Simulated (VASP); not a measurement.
# Sc (Fm-3m) in VASP: notebook

Runs on Sc. Level: PBE. Tasks: electric field gradients.

Everything below comes from runs of VASP 6.6.1. Logs are shortened: lines on timing, memory, paths and dates and some standing lists are left out, and cuts for length are marked.

## (1) The cell of the first run

It takes space group Fm-3m (No. 225, cubic). Conventional cell: a = 4.526 Å, b = 4.526 Å, c = 4.526 Å, α = 90.00°, β = 90.00°, γ = 90.00°. Within 4.2 Å of Sc (site symmetry m-3m) lie 12 Sc at 3.20 Å.

This isn't the form of Sc at room conditions, which is hcp.

## (2) Electric field gradients, PBE (23.18 Å³/atom)

Contents of INCAR:

```
SYSTEM = Sc
ALGO = Normal
EDIFF = 1E-8
ENCUT = 520
GGA = PE
ISIF = 2
ISMEAR = -1
LASPH = .TRUE.
LCHARG = .FALSE.
LEFG = .TRUE.
LREAL = .FALSE.
LWAVE = .FALSE.
NBANDS = 12
NELM = 60
PREC = Accurate
SIGMA = 0.03
```

Contents of KPOINTS:

```
k-points
0
G
  13 13 13
  0 0 0
```

Contents of POSCAR:

```
Sc
1.0
    0.0000000000      2.2629688594      2.2629688594
    2.2629688594      0.0000000000      2.2629688594
    2.2629688594      2.2629688594      0.0000000000
Sc
1
Direct
    0.0000000000      0.0000000000      0.0000000000
```

Potentials or basis: VASP PAW PBE potentials, release 64 (Sc_sv).

The run is started by

```
> cat potpaw_PBE.64/Sc_sv/POTCAR > POTCAR
> mpirun -np 1 vasp_std > vasp.out
```

OUTCAR:

```text
SYSTEM = Sc
   EDIFF = 1E-8
   ENCUT = 520
   GGA = PE
   ISIF = 2
   ISMEAR = -1
   LASPH = .TRUE.
   LREAL = .FALSE.
   NELM = 60
   PREC = Accurate

 ion  position               nearest neighbor table
   1  0.000  0.000  0.000-

  LATTYP: Found a face centered cubic cell.
 ALAT       =     4.5259377188

  Lattice vectors:

 A1 = (   0.0000000000,   2.2629688594,   2.2629688594)
 A2 = (   2.2629688594,   0.0000000000,   2.2629688594)
 A3 = (   2.2629688594,   2.2629688594,   0.0000000000)

Analysis of symmetry for initial positions (statically):
=====================================================================
 Subroutine PRICEL returns:
 Original cell was already a primitive cell.

 Routine SETGRP: Setting up the symmetry group for a
 face centered cubic supercell.

 Subroutine GETGRP returns: Found 48 space group operations
 (whereof 48 operations were pure point group operations)
 out of a pool of 48 trial point group operations.

The static configuration has the point symmetry O_h .

Analysis of symmetry for dynamics (positions and initial velocities):
=====================================================================
 Subroutine PRICEL returns:
 Original cell was already a primitive cell.

 Routine SETGRP: Setting up the symmetry group for a
 face centered cubic supercell.

 Subroutine GETGRP returns: Found 48 space group operations
 (whereof 48 operations were pure point group operations)
 out of a pool of 48 trial point group operations.

The dynamic configuration has the point symmetry O_h .

 Subroutine INISYM returns: Found 48 space group operations
 (whereof 48 operations are pure point group operations),
 and found     1 'primitive' translations

----------------------------------------------------------------------------------------

                                     Primitive cell

  volume of cell :      23.1775

  direct lattice vectors                    reciprocal lattice vectors
     0.000000000  2.262968859  2.262968859    -0.220948688  0.220948688  0.220948688
     2.262968859  0.000000000  2.262968859     0.220948688 -0.220948688  0.220948688
     2.262968859  2.262968859  0.000000000     0.220948688  0.220948688 -0.220948688
[... 124 lines left out ...]
  ---------------------------------------------------
  free energy    TOTEN  =        -6.18798508 eV

  energy without entropy =       -6.18235982  energy(sigma->0) =       -6.18517245

 E-fermi :   4.1193     XC(G=0): -10.1224

 val. band max:        4.1118669367   @ k =  -0.4615   0.3077   0.1538
 cond. band min:       4.1196571444   @ k =   0.4615   0.1538   0.0000
 fundamental gap:      0.0077902076
 Fermi energy:         4.1193150265

 k-point     1 :       0.0000    0.0000    0.0000
  band No.  band energies     occupation
      1     -45.1538      2.00000
      2     -23.5326      2.00000
      3     -23.5326      2.00000
      4     -23.5326      2.00000
      5      -1.1920      2.00000
      6       5.7813      0.00000
      7       5.7813      0.00000
      8       5.7813      0.00000
      9       7.2766      0.00000
     10       7.2766      0.00000
     11      16.9545      0.00000
     12      20.5996      0.00000
[... 331 lines left out ...]
 k-point    24 :       0.4615    0.1538    0.0000
  band No.  band energies     occupation
      1     -45.0747      2.00000
      2     -23.9565      2.00000
      3     -23.6487      2.00000
      4     -23.6205      2.00000
      5       2.3920      2.00000
      6       4.1197      0.99430
      7       5.3110      0.00000
      8       6.1343      0.00000
      9       8.2804      0.00000
     10       8.3625      0.00000
     11      11.9887      0.00000
     12      16.5451      0.00000

 [... further k-points ...]

------------------------ aborting loop because EDIFF is reached ----------------------------------------

  FORCE on cell =-STRESS in cart. coord.  units (eV):
  Direction    XX          YY          ZZ          XY          YZ          ZX
  --------------------------------------------------------------------------------------
  -------------------------------------------------------------------------------------
  Total        0.4970507      0.4970507      0.4970507      0.0000000      0.0000000      0.0000000
  in kB       34.3594009     34.3594009     34.3594009      0.0000000      0.0000000      0.0000000
  external PRESSURE =      34.3594009 kB  Pullay stress =       0.0000000 kB

 VOLUME and BASIS-vectors are now :
 -----------------------------------------------------------------------------
  energy-cutoff  :      520.00
  volume of cell :       23.18
      direct lattice vectors                 reciprocal lattice vectors
     0.000000000  2.262968859  2.262968859    -0.220948688  0.220948688  0.220948688
     2.262968859  0.000000000  2.262968859     0.220948688 -0.220948688  0.220948688
     2.262968859  2.262968859  0.000000000     0.220948688  0.220948688 -0.220948688

 POSITION                                       TOTAL-FORCE (eV/Angst)
 -----------------------------------------------------------------------------------
      0.00000      0.00000      0.00000         0.000000     -0.000000     -0.000000
 -----------------------------------------------------------------------------------
    total drift:                               -0.000000      0.000000     -0.000000

  FREE ENERGIE OF THE ION-ELECTRON SYSTEM (eV)
  ---------------------------------------------------
  free  energy   TOTEN  =        -6.1879850820 eV

  energy  without entropy=       -6.1823598225  energy(sigma->0) =       -6.18517245

 Electric field gradients (V/A^2)
---------------------------------------------------------------------
 ion       V_xx      V_yy      V_zz      V_xy      V_xz      V_yz
---------------------------------------------------------------------
   1      -0.000    -0.000    -0.000     0.000     0.000     0.000
---------------------------------------------------------------------

 Electric field gradients after diagonalization (V/A^2)
 (convention: |V_zz| > |V_xx| > |V_yy|)
----------------------------------------------------------------------
 ion       V_xx      V_yy      V_zz     asymmetry (V_yy - V_xx)/ V_zz
----------------------------------------------------------------------
   1      -0.000    -0.000     0.000       0.000
----------------------------------------------------------------------

           NMR quadrupolar parameters

 Cq : quadrupolar parameter    Cq=e*Q*V_zz/h
 eta: asymmetry parameters     (V_yy - V_xx)/ V_zz
 Q  : nuclear electric quadrupole moment in mb (millibarn)
----------------------------------------------------------------------
 ion       Cq(MHz)       eta       Q (mb)
----------------------------------------------------------------------
   1       0.000       0.000       1.000
----------------------------------------------------------------------
```

stdout:

```text
POSCAR found type information on POSCAR Sc
 POSCAR found :  1 types and       1 ions
 scaLAPACK will be used
 LDA part: xc-table for (Slater+PW92), standard interpolation
 POSCAR, INCAR and KPOINTS ok, starting setup
 FFT: planning ... GRIDC
 FFT: planning ... GRID_SOFT
 FFT: planning ... GRID
 WAVECAR not read
 entering main loop
ion   1
```

Run time: 31 s. Hardware: 1 thread of Intel Xeon 8259CL, shared host; peak memory 0.15 GiB.

Results:

```
Free energy                             : -6.1880 eV
Pressure                                : 3.4 GPa
Band gap on the k mesh                  : zero (an odd number of electrons rules out a gap without spin polarisation)
Largest electric field gradient by atom : zero within the noise of the run
```

Caveat: the cell stands under pressure.

## (3) Electric field gradients, PBE (23.90 Å³/atom)

This run uses another cell than the first one, of 23.90 Å³/atom.

Contents of INCAR:

```
SYSTEM = Sc
  PREC = Accurate
  ENCUT = 520
  EDIFF = 1E-8
  ISMEAR = -1
  SIGMA = 0.03
  LREAL = .False.
  LASPH = .True.
  NELM = 60
  ALGO = Normal
  ISIF = 2
  LWAVE = .False.
  LCHARG = .False.
  GGA = PE
  LEFG = .True.
  NBANDS = 12
```

Contents of KPOINTS:

```
regular mesh
0
Gamma
  13 13 13
  0 0 0
```

Contents of POSCAR:

```
Sc
1.0
    0.0000000000      2.2863860192      2.2863860192
    2.2863860192      0.0000000000      2.2863860192
    2.2863860192      2.2863860192      0.0000000000
Sc
1
Direct
    0.0000000000      0.0000000000      0.0000000000
```

Potentials or basis: VASP PAW PBE potentials, release 64 (Sc_sv).

The run is started by

```
> cat potpaw_PBE.64/Sc_sv/POTCAR > POTCAR
> mpirun -np 1 vasp_std > vasp.out
```

OUTCAR:

```text
SYSTEM = Sc
   PREC = Accurate
   ENCUT = 520
   EDIFF = 1E-8
   ISMEAR = -1
   LREAL = .False.
   LASPH = .True.
   NELM = 60
   ISIF = 2
   GGA = PE

 ion  position               nearest neighbor table
   1  0.000  0.000  0.000-

  LATTYP: Found a face centered cubic cell.
 ALAT       =     4.5727720384

  Lattice vectors:

 A1 = (   0.0000000000,   2.2863860192,   2.2863860192)
 A2 = (   2.2863860192,   0.0000000000,   2.2863860192)
 A3 = (   2.2863860192,   2.2863860192,   0.0000000000)

Analysis of symmetry for initial positions (statically):
=====================================================================
 Subroutine PRICEL returns:
 Original cell was already a primitive cell.

 Routine SETGRP: Setting up the symmetry group for a
 face centered cubic supercell.

 Subroutine GETGRP returns: Found 48 space group operations
 (whereof 48 operations were pure point group operations)
 out of a pool of 48 trial point group operations.

The static configuration has the point symmetry O_h .

Analysis of symmetry for dynamics (positions and initial velocities):
=====================================================================
 Subroutine PRICEL returns:
 Original cell was already a primitive cell.

 Routine SETGRP: Setting up the symmetry group for a
 face centered cubic supercell.

 Subroutine GETGRP returns: Found 48 space group operations
 (whereof 48 operations were pure point group operations)
 out of a pool of 48 trial point group operations.

The dynamic configuration has the point symmetry O_h .
[... 159 lines left out ...]
      7       5.5487      0.00000
      8       5.5487      0.00000
      9       6.9830      0.00000
     10       6.9830      0.00000
     11      16.5940      0.00000
     12      20.1110      0.00000
[... 331 lines left out ...]
 k-point    24 :       0.4615    0.1538    0.0000
  band No.  band energies     occupation
      1     -45.3580      2.00000
      2     -24.2078      2.00000
      3     -23.9310      2.00000
      4     -23.9058      2.00000
      5       2.2120      2.00000
      6       3.9188      1.15509
      7       5.0953      0.00000
      8       5.8894      0.00000
      9       7.9446      0.00000
     10       8.0233      0.00000
     11      11.5167      0.00000
     12      16.1098      0.00000

 [... further k-points ...]

------------------------ aborting loop because EDIFF is reached ----------------------------------------

  FORCE on cell =-STRESS in cart. coord.  units (eV):
  Direction    XX          YY          ZZ          XY          YZ          ZX
  --------------------------------------------------------------------------------------
  -------------------------------------------------------------------------------------
  Total        0.2447989      0.2447989      0.2447989      0.0000000      0.0000000      0.0000000
  in kB       16.4074600     16.4074600     16.4074600      0.0000000      0.0000000      0.0000000
  external PRESSURE =      16.4074600 kB  Pullay stress =       0.0000000 kB

 VOLUME and BASIS-vectors are now :
 -----------------------------------------------------------------------------
  energy-cutoff  :      520.00
  volume of cell :       23.90
      direct lattice vectors                 reciprocal lattice vectors
     0.000000000  2.286386019  2.286386019    -0.218685732  0.218685732  0.218685732
     2.286386019  0.000000000  2.286386019     0.218685732 -0.218685732  0.218685732
     2.286386019  2.286386019  0.000000000     0.218685732  0.218685732 -0.218685732

 POSITION                                       TOTAL-FORCE (eV/Angst)
 -----------------------------------------------------------------------------------
      0.00000      0.00000      0.00000         0.000000      0.000000      0.000000
 -----------------------------------------------------------------------------------
    total drift:                               -0.000000     -0.000000     -0.000000

  FREE ENERGIE OF THE ION-ELECTRON SYSTEM (eV)
  ---------------------------------------------------
  free  energy   TOTEN  =        -6.1997360648 eV

  energy  without entropy=       -6.1935810304  energy(sigma->0) =       -6.19665855

 Electric field gradients (V/A^2)
---------------------------------------------------------------------
 ion       V_xx      V_yy      V_zz      V_xy      V_xz      V_yz
---------------------------------------------------------------------
   1      -0.000     0.000    -0.000    -0.000    -0.000    -0.000
---------------------------------------------------------------------

 Electric field gradients after diagonalization (V/A^2)
 (convention: |V_zz| > |V_xx| > |V_yy|)
----------------------------------------------------------------------
 ion       V_xx      V_yy      V_zz     asymmetry (V_yy - V_xx)/ V_zz
----------------------------------------------------------------------
   1       0.000     0.000    -0.001       0.000
----------------------------------------------------------------------

           NMR quadrupolar parameters

 Cq : quadrupolar parameter    Cq=e*Q*V_zz/h
 eta: asymmetry parameters     (V_yy - V_xx)/ V_zz
 Q  : nuclear electric quadrupole moment in mb (millibarn)
----------------------------------------------------------------------
 ion       Cq(MHz)       eta       Q (mb)
----------------------------------------------------------------------
   1      -0.000       0.000       1.000
----------------------------------------------------------------------
```

Wall time 27 s (1 thread of Intel Xeon 8259CL, shared host); peak memory 0.15 GiB.

Results:

```
Free energy                             : -6.1997 eV
Pressure                                : 1.6 GPa
Band gap on the k mesh                  : zero (an odd number of electrons rules out a gap without spin polarisation)
Largest electric field gradient by atom : zero within the noise of the run
```

Levels at points of the mesh, in eV from the Fermi level:
| k point | band 2 | band 3 | band 4 | band 5 | band 6 | band 7 | band 8 | band 9 |
| --- | --- | --- | --- | --- | --- | --- | --- | --- |
| (0.00, 0.00, 0.00) | -27.75 | -27.75 | -27.75 | -5.25 | 1.62 | 1.62 | 1.62 | 3.05 |

[end of part 1 of 3]
